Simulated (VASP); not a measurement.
Here is a VASP 6.6.1 calculation.

Contents of INCAR:

```
SYSTEM = RaTe
ALGO = Normal ; EDIFF = 1E-6
EDIFFG = -0.01 ; ENCUT = 600
GGA = PE ; IBRION = 2
ISIF = 4 ; ISMEAR = 0
LASPH = .TRUE. ; LCHARG = .FALSE.
LREAL = .FALSE. ; LWAVE = .FALSE.
NELM = 100 ; NSW = 60
PREC = Accurate ; SIGMA = 0.05
```

The input KPOINTS:

```
k-points
0
G
  4 4 4
  0 0 0
```

Contents of POSCAR:

```
RaTe
1.0
    4.9494791523      0.0000000000      0.0000000000
   -2.4747395761      4.2863746814      0.0000000000
    0.0000000000      0.0000000000      4.5090462346
Ra Te
1 1
Direct
    0.0000000000      0.0000000000      0.0000000000
    0.6666666667      0.3333333333      0.5000000000
```

Potentials or basis: VASP PAW PBE potentials, release 64 (Ra_sv, Te).

The run is started by

```bash
$ cat potpaw_PBE.64/Ra_sv/POTCAR potpaw_PBE.64/Te/POTCAR > POTCAR
$ mpirun -np 1 vasp_std > vasp.out
```

Question: What does it give for the band gap on the k mesh?

Answer: 1.58 eV.

Final structure:
```
Ra Te
1.0
     4.93981    0.00000    0.00000
    -2.46990    4.27800    0.00000
     0.00000    0.00000    4.52672
Ra Te
1 1
Cartesian
  -2.4699 4.2780 4.5267
  2.4699 1.4260 2.2634
```

Caveat: spin-orbit coupling is left out, which moves the levels of the heavy elements. A k mesh can miss the band edges.

Timing: the PBE cell relaxation behind this (2 atoms in its input) took 31 s (wall time) on one MPI rank of AMD EPYC 9R45 (Zen 5). The host was shared with other jobs.
